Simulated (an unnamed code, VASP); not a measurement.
ZrO2 in VASP and in the unnamed code

File POSCAR:

```
ZrO2
1.0
    3.5290079683      0.0000000000      0.0000000000
    0.0000000000      3.5290079683      0.0000000000
    0.0000000000      0.0000000000      5.2794314126
Zr O
2 4
Direct
    0.0000000000      0.0000000000      0.0000000000
    0.5000000000      0.5000000000      0.5000000000
    0.0000000000      0.5000000000      0.3010759924
    0.0000000000      0.5000000000      0.8010759924
    0.5000000000      0.0000000000      0.6989240076
    0.5000000000      0.0000000000      0.1989240076
```

INCAR.step1

```
SYSTEM = ZrO2
ALGO = Normal
EDIFF = 1E-5
ENCUT = 660
GGA = PE
GGA_COMPAT = .False.
ISMEAR = 0
LASPH = .True.
LCHARG = .False.
LREAL = .False.
LWAVE = .True.
NBANDS = 33
NELM = 120
PREC = Accurate
SIGMA = 0.01
```

File INCAR.step2:

```
SYSTEM = ZrO2
ALGO = Normal
EDIFF = 1E-6
ENCUT = 660
GGA_COMPAT = .False.
ISIF = 2
ISMEAR = 0
ISTART = 1
LASPH = .True.
LCHARG = .False.
LMIXTAU = .True.
LREAL = .False.
LWAVE = .False.
METAGGA = R2SCAN
NBANDS = 33
NELM = 120
PREC = Accurate
SIGMA = 0.01
```

Contents of KPOINTS:

```
k-points
0
Gamma
  8 8 6
  0 0 0
```

Input for the unnamed code:

```yaml
crystal:
  lattice:
    - [3.5290079683, 0.0, 0.0]
    - [0.0, 3.5290079683, 0.0]
    - [0.0, 0.0, 5.2794314126]
  atoms:
    - { symbol: Zr, position: [0.0, 0.0, 0.0] }
    - { symbol: Zr, position: [0.5, 0.5, 0.5] }
    - { symbol: O, position: [0.0, 0.5, 0.3010759924] }
    - { symbol: O, position: [0.0, 0.5, 0.8010759924] }
    - { symbol: O, position: [0.5, 0.0, 0.6989240076] }
    - { symbol: O, position: [0.5, 0.0, 0.1989240076] }
kpoints:
  mp_grid: { grid: [8, 8, 6] }
  band_path:
    path:
      - [0.0, 0.0, 0.0]
      - [0.0, 0.5, 0.0]
      - [0.5, 0.5, 0.0]
      - [0.0, 0.0, 0.5]
      - [0.0, 0.5, 0.5]
      - [0.5, 0.5, 0.5]
    npoints: 1
hamiltonian:
  xc: r2scan
scf:
  occupations: { method: fixed }
  n_extra_bands: 5
output:
  forces: true
  stress: true
  eigenvalues: true
```

Change from the starting cell: epitaxial_xy strain -2.0%.

Alike in both runs: task single point; functional r2SCAN; k mesh 8 × 8 × 6; no spin polarisation.

|  | VASP | unnamed code |
| --- | --- | --- |
| version | VASP 6.6.1 | unnamed code |
| potentials or method | VASP PAW PBE potentials, release 64 (Zr_sv, O) | plane waves, PAW |
| plane-wave cutoff (eV) | 660 | 500 |
| occupations | gaussian, width 0.01 eV | fixed |
| valence electrons in the cell | 48 | 48 |

VASP gave:

- gap on the k mesh at the Fermi level (eV): 4.77
- pressure (GPa): 8.4
- traceless stress, the component that is largest in VASP (GPa): -8.30
- rms of the force components (eV/Å): 0.014

Q: What did the unnamed code give for the same quantities?

A: gap on the k mesh at the Fermi level (eV): 4.78; pressure (GPa): 8.2; traceless stress, the component that is largest in VASP (GPa): -8.21; rms of the force components (eV/Å): 0.001.

VASP's potentials were made for PBE, not for r2SCAN. Atom by atom the forces differ by 0.014 eV/Å (rms over components).

Cost of the runs:

|  | VASP | unnamed code |
| --- | --- | --- |
| wall time | not given | 5.7 s |
| run on | 1 core | 2 threads |
| processor | virtual AMD Turin | AMD EPYC 7R13 (Zen 3) |
| launch command | `mpirun -np 1 vasp_std > vasp.out` | `dft run input.yaml --threads 2 --pin off --max-ram 18432MiB --backend cpu --events-out ev --progress --plain --runs-dir out` |

Each time is that of a single run on a shared host, so it is rough. A time includes anything else that the run computed. The unnamed code was a development build. These times show the scale of the cost.
